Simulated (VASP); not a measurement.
Set up this calculation in VASP 6.6.1, as the native input.

- Task: single point
- Functional: PBE
- Potentials or basis: VASP PAW PBE potentials, release 64 (Li_sv, Ga_d, H)
- Cutoff: 520 eV
- k mesh: 2 × 2 × 2
- Occupations: fermi-dirac, width 0.05 eV
- Spin: no spin polarisation
- Dipole correction: no
- Further INCAR settings: LREAL = Auto; ALGO = Normal; EDIFF = 1e-06; NBANDS = 56

The structure of Li3Ga4H16 (a cell with a defect) lies in POSCAR:

```
Li3Ga4H16
1.0
   -6.4247040000      0.0000000000      0.0000000000
    0.0000000000     -6.9288670000      0.0000000000
    0.0000000000      0.0000000000      6.0896900000
Li Ga H
3 4 16
Direct
    0.0491073207      0.6293813981      0.8138837938
    0.5346394169      0.0234670401      0.8093515433
    0.4897968840      0.9393166300      0.2453655276
    0.0030195944      0.1832622852      0.7167852551
    0.0205612585      0.8311748515      0.2724933453
    0.4864192965      0.6624315346      0.7754581925
    0.4864504264      0.3251325217      0.2267767325
   -0.1067909121      0.3643164171      0.5864994770
   -0.0479243869      0.7453310909      0.4991879718
    0.0970161427      0.2430844754      0.9604758206
   -0.0013230181      0.6680890252      0.0579339835
    0.6797044658      0.5455004404      0.7655397894
    0.7000633804      0.3862536256      0.2511293678
    0.2985040245      0.3790663033      0.0653071010
    0.2814604377      0.5040506623      0.7872321908
    0.4454368637      0.8325892242      0.5893896077
    0.4075674148      0.1678485097      0.3980333974
    0.4363158209      0.8034358287      0.9701314845
    0.5719796585      0.1449587645      0.0545676381
    0.1411738191      0.0039400381      0.6729242375
    0.1801950720      0.9721502808      0.1811586468
    0.8093602445      0.9410485149      0.2270723140
    0.8470896091      0.0322130588      0.7028765011
```

These files were run (other wordings do the same):

INCAR

```
SYSTEM = Li3Ga4H16
PREC     = Accurate       ! precision mode
ENCUT    = 520            ! plane-wave cutoff, eV
EDIFF    = 1E-6           ! SCF threshold, eV
ISMEAR   = -1             ! smearing method
SIGMA    = 0.05           ! smearing width, eV
LREAL    = Auto         
LASPH    = .TRUE.         ! aspherical terms in the spheres
NELM     = 100            ! most SCF steps
ALGO     = Normal         ! electronic algorithm
ISIF     = 2              ! what is computed and relaxed
LWAVE    = .FALSE.        ! write WAVECAR
LCHARG   = .FALSE.        ! write CHGCAR
GGA      = PE             ! functional
NBANDS   = 56             ! bands
```

KPOINTS

```
Automatic mesh
0
G
  2 2 2
  0 0 0
```

Potentials or basis: VASP PAW PBE potentials, release 64 (Li_sv, Ga_d, H).

Command:

```bash
$ cat potpaw_PBE.64/Li_sv/POTCAR potpaw_PBE.64/Ga_d/POTCAR potpaw_PBE.64/H/POTCAR > POTCAR
$ mpirun -np 1 vasp_std > vasp.out
```

Results of the run:

The largest force is 2.979 eV/Å and the band gap on the k mesh is zero (an odd number of electrons rules out a gap without spin polarisation).

Caveat: the k points lie up to 0.52 Å⁻¹ apart, too coarse for converged energies and pressures of a metal; an odd number of electrons without spin polarisation forces a metal; a magnetic or distorted state may lie lower.

Wall time 2.2 min on 1 thread of AMD EPYC 9R45 96-Core Processor (Zen 5) (shared host), peak memory 0.35 GiB.
